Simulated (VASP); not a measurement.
Wanted: the native input for a VASP 6.6.1 run.

```
Task                   : single point
Functional             : PBE
Potentials or basis    : VASP PAW PBE potentials, release 64 (In_d, P)
Cutoff                 : 500 eV
k mesh                 : 10 × 10 × 10
Occupations            : gaussian, width 0.02 eV
Spin                   : no spin polarisation
Dipole correction      : no
Further INCAR settings : ALGO = Normal; EDIFF = 1e-06; NBANDS = 16
```

The structure of InP lies in POSCAR:

```
InP
1.0
    0.0000000000      2.9799784699      2.9799784699
    2.9799784699      0.0000000000      2.9799784699
    2.9799784699      2.9799784699      0.0000000000
In P
1 1
Direct
    0.0000000000      0.0000000000      0.0000000000
    0.2500000000      0.2500000000      0.2500000000
```

These files were run (other wordings do the same):

INCAR

```
SYSTEM = InP
PREC = Accurate
ENCUT = 500
EDIFF = 1E-6
ISMEAR = 0
SIGMA = 0.02
LREAL = .FALSE.
LASPH = .TRUE.
NELM = 120
ALGO = Normal
ISIF = 2
LWAVE = .FALSE.
LCHARG = .FALSE.
GGA = PE
NBANDS = 16
GGA_COMPAT = .FALSE.
```

KPOINTS

```
regular mesh
0
G
  10 10 10
  0 0 0
```

Potentials or basis: VASP PAW PBE potentials, release 64 (In_d, P).

Command:

```sh
$ cat potpaw_PBE.64/In_d/POTCAR potpaw_PBE.64/P/POTCAR > POTCAR
$ mpirun -np 1 vasp_std > vasp.out
```

It gave:

| Item | Value |
| --- | --- |
| Pressure | -0.1 GPa |
| Band gap on the k mesh | 0.44 eV |

Caveat: semilocal functionals underestimate gaps, and a narrow one can read as zero; spin-orbit coupling is left out, which moves the levels of the heavy elements.

Run time: 23 s on 1 thread of Intel Xeon 8481C, on a shared host, peak memory 0.19 GiB.
